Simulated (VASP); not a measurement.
## SiB2: single point with PBE

SiB2:

```
Si B
1.0
     2.90985    0.00000    0.00000
    -1.45493    2.52001    0.00000
     0.00000    0.00000    3.49336
Si B
1 2
Cartesian
  0.0000 0.0000 0.0000
  0.0000 1.6800 2.0140
  1.4549 0.8400 1.4794
```

The cell was generated, and may not be a known phase.

```json
{
 "Program": "VASP 6.6.1",
 "Task": "single point",
 "Functional": "PBE",
 "Potentials or basis": "VASP PAW PBE potentials, release 64 (Si, B)",
 "Cutoff": "520 eV",
 "k mesh": "12 × 12 × 10",
 "Occupations": "gaussian, width 0.1 eV",
 "Spin": "no spin polarisation"
}
```

```
Pressure               : 0.0 GPa
Largest force          : 0.004 eV/Å
Band gap on the k mesh : zero (bands 5 and 6 overlap by 9.85 eV)
```

Forces in eV/Å, atoms in the order of the input:
```
Si   0.000  0.000  0.000
B    0.000  0.000  0.004
B    0.000  0.000 -0.004
```

Levels at points of the mesh, in eV from the Fermi level:
```
           k point  band 3  band 4  band 5  band 6  band 7  band 8
(0.00, 0.00, 0.00)   -4.24    0.31    0.31    3.73    3.73    9.37
(0.50, 0.00, 0.00)   -3.31   -1.88   -1.56    1.05    1.37    3.09
(0.00, 0.00, 0.50)    0.92    0.92    4.65    5.48    5.48    7.20
(0.50, 0.00, 0.50)   -7.53   -7.24   -2.28    2.61    3.49    4.46
```

It took 67 s on 1 thread of Oxide Virtual Turin-like Processor (shared host), peak memory 0.14 GiB.
